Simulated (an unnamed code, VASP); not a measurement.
## One calculation of YbOs3, two programs

```
Yb Os
1.0
     3.98915    0.00000    0.00000
     0.00000    3.98915    0.00000
     0.00000    0.00000    3.98915
Yb Os
1 3
Direct
  0.00000 0.00000 0.00000
  0.00000 0.50000 0.50000
  0.50000 0.50000 0.00000
  0.50000 0.00000 0.50000
```

Alike in both runs: task single point; functional PBEsol; k mesh 8 × 8 × 8; occupations gaussian, width 0.05 eV; no spin polarisation.

```csv
,VASP,unnamed code
version,VASP 6.6.1,unnamed code
potentials or method,"VASP PAW PBE potentials, release 64 (Yb, Os)","scalar-relativistic, plane waves, PAW"
plane-wave cutoff (eV),520,420
valence electrons in the cell,48,72
```

```tsv
	VASP	unnamed code	unnamed code less VASP
gap on the k mesh at the Fermi level (eV)	none	none	-
pressure (GPa)	-4.7	-4.9	-0.23
```

VASP's potentials were made for PBE, not for PBEsol. A gap of «none» marks a metal or a gap that the smearing closes. VASP's potentials hold 48 valence electrons a cell and the unnamed code's 72, so a difference there can come from the potentials and not from the codes.

Neither program's run includes spin-orbit coupling.

Cost of the runs:

|  | VASP | unnamed code |
| --- | --- | --- |
| wall time | not given | 3.3 s |
| run on | 1 core | 4 threads |
| processor | Intel Xeon 6975P-C (Granite Rapids) | not recorded |
| launch command | `mpirun -np 1 vasp_std > vasp.out` | `dft run input.yaml --threads 4 --pin off --max-ram 4096MiB --backend cpu --events-out ev --progress --plain --runs-dir out` |

Each run was timed once on a shared host, so it is rough. A run may also have computed things that aren't shown. The unnamed code was a development build.
